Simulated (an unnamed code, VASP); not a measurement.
## Cd4S3: VASP beside the unnamed code

```
CELL_PARAMETERS angstrom
4.17230 -0.00043 -0.06129
-2.08585 3.61393 0.01363
-1.87160 -1.14298 13.19904
ATOMIC_POSITIONS crystal
Cd 0.93088 0.96537 0.44863
Cd 0.42361 0.21092 0.18471
Cd 0.76982 0.38562 0.70929
Cd 0.28131 0.14058 0.97450
S 0.64226 0.32125 0.51620
S 0.80357 0.90112 0.25527
S 0.14855 0.07513 0.77780
```

Alike in both runs: task single point; functional PBE; k mesh 8 × 8 × 2; occupations gaussian, width 0.02 eV; no spin polarisation.

```csv
,VASP,unnamed code
version,VASP 6.6.1,unnamed code
potentials or method,"VASP PAW PBE potentials, release 64 (Cd, S)","scalar-relativistic, plane waves, PAW"
plane-wave cutoff (eV),500,420
valence electrons in the cell,66,98
```

|  | VASP | unnamed code | unnamed code less VASP |
| --- | --- | --- | --- |
| gap on the k mesh at the Fermi level (eV) | 0.80 | 0.80 | +0.002 |
| least direct gap on the mesh (eV) | 0.94 | 0.94 | +0.002 |

VASP's potentials hold 66 valence electrons a cell and the unnamed code's 98, so a difference there can come from the potentials and not from the codes.

Run times:

- unnamed code: 5.1 min of wall time on 1 thread of an Arm Neoverse V2, started by `dft run input.yaml --threads 1 --pin off --max-ram 2560MiB --backend cpu --events-out ev --progress --plain --runs-dir out`.

Each time is that of a single run on a shared host, so it is rough. A run may also have computed things that aren't shown. The unnamed code was a development build. These times show the scale of the cost.
